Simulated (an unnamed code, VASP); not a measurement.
## K2Ta3O8 in VASP and in the unnamed code

The input POSCAR:

```
K2Ta3O8
1.0
    3.9901837646      0.0000000000      0.0000000000
    0.0000000000      3.9901837646      0.0000000000
    0.0000000000      0.0000000000     22.9803675292
Ta O K
3 8 2
Direct
    0.0000000000      0.0000000000      0.3263655375
    0.0000000000      0.0000000000      0.5000000000
    0.0000000000      0.0000000000      0.6736344625
    0.5000000000      0.0000000000      0.3263655375
    0.0000000000      0.5000000000      0.3263655375
    0.0000000000      0.0000000000      0.4131827687
    0.5000000000      0.0000000000      0.5000000000
    0.0000000000      0.5000000000      0.5000000000
    0.0000000000      0.0000000000      0.5868172313
    0.5000000000      0.0000000000      0.6736344625
    0.0000000000      0.5000000000      0.6736344625
    0.5000000000      0.5000000000      0.4131827687
    0.5000000000      0.5000000000      0.5868172313
```

File INCAR.step1:

```
SYSTEM = K2Ta3O8
PREC     = Accurate       ! precision mode
ENCUT    = 520            ! plane-wave cutoff, eV
ISMEAR   = 0              ! smearing method
SIGMA    = 0.05           ! smearing width, eV
LREAL    = .FALSE.        ! projectors in reciprocal space
LASPH    = .TRUE.         ! aspherical terms in the spheres
NELM     = 100            ! most SCF steps
LDIPOL   = .TRUE.       
IDIPOL   = 3            
DIPOL    = 0.5 0.5 0.500
NBANDS   = 62             ! bands
GGA      = PE             ! functional
ALGO     = Normal         ! electronic algorithm
EDIFF    = 1E-4           ! SCF threshold, eV
LWAVE    = .TRUE.         ! write WAVECAR
LCHARG   = .FALSE.        ! write CHGCAR
```

The input INCAR.step2:

```
SYSTEM = K2Ta3O8
PREC     = Accurate       ! precision mode
ENCUT    = 520            ! plane-wave cutoff, eV
EDIFF    = 1E-6           ! SCF threshold, eV
ISMEAR   = 0              ! smearing method
SIGMA    = 0.05           ! smearing width, eV
LREAL    = .FALSE.        ! projectors in reciprocal space
LASPH    = .TRUE.         ! aspherical terms in the spheres
NELM     = 100            ! most SCF steps
ALGO     = Normal         ! electronic algorithm
ISIF     = 2              ! what is computed and relaxed
LWAVE    = .FALSE.        ! write WAVECAR
LCHARG   = .TRUE.         ! write CHGCAR
LDIPOL   = .TRUE.       
IDIPOL   = 3            
DIPOL    = 0.5 0.5 0.500
METAGGA  = R2SCAN         ! meta-GGA
LMIXTAU  = .TRUE.       
LELF     = .TRUE.         ! ELF
LVHAR    = .TRUE.       
LVACPOTAV= .TRUE.       
NBANDS   = 62             ! bands
ISTART   = 1
```

File KPOINTS:

```
Automatic mesh
0
G
  7 7 1
  0 0 0
```

Input for the unnamed code:

```yaml
crystal:
  lattice:
    - [3.9901837646, 0.0, 0.0]
    - [0.0, 3.9901837646, 0.0]
    - [0.0, 0.0, 22.9803675292]
  atoms:
    - { symbol: Ta, position: [0.0, 0.0, 0.3263655375] }
    - { symbol: O, position: [0.5, 0.0, 0.3263655375] }
    - { symbol: O, position: [0.0, 0.5, 0.3263655375] }
    - { symbol: K, position: [0.5, 0.5, 0.4131827687] }
    - { symbol: O, position: [0.0, 0.0, 0.4131827687] }
    - { symbol: Ta, position: [0.0, 0.0, 0.5] }
    - { symbol: O, position: [0.5, 0.0, 0.5] }
    - { symbol: O, position: [0.0, 0.5, 0.5] }
    - { symbol: K, position: [0.5, 0.5, 0.5868172313] }
    - { symbol: O, position: [0.0, 0.0, 0.5868172313] }
    - { symbol: Ta, position: [0.0, 0.0, 0.6736344625] }
    - { symbol: O, position: [0.5, 0.0, 0.6736344625] }
    - { symbol: O, position: [0.0, 0.5, 0.6736344625] }
basis:
  ecutwfc: 500
kpoints:
  mp_grid: { grid: [7, 7, 1] }
hamiltonian:
  xc: r2scan
scf:
  occupations: { method: gaussian, width: 0.05 }
output:
  forces: true
  stress: true
  eigenvalues: true
efield:
  axis: 3
  dipole_correction: true
```

Alike in both runs: task single point; functional r2SCAN; k mesh 7 × 7 × 1; occupations gaussian, width 0.05 eV; no spin polarisation.

```csv
,VASP,unnamed code
version,VASP 6.6.1,unnamed code
potentials or method,"VASP PAW PBE potentials, release 64 (Ta_pv, O, K_sv)","scalar-relativistic, plane waves, PAW"
plane-wave cutoff (eV),520,500
valence electrons in the cell,99,105
```

VASP gave:

| Quantity | Value |
| --- | --- |
| gap on the k mesh at the Fermi level (eV) | none |
| rms of the force components (eV/Å) | 1.204 |
| work function, face that differs most (eV) | 1.79 |

Estimate the unnamed code's values.

gap on the k mesh at the Fermi level (eV): none; rms of the force components (eV/Å): 1.220; work function, face that differs most (eV): 1.78.

VASP's potentials were made for PBE, not for r2SCAN. A gap of «none» marks a metal or a gap that the smearing closes. With one functional, cell and mesh, what is left measures potentials, basis and numerics. VASP's potentials hold 99 valence electrons a cell and the unnamed code's 105, so a difference there can come from the potentials and not from the codes.

Neither program's run includes spin-orbit coupling.
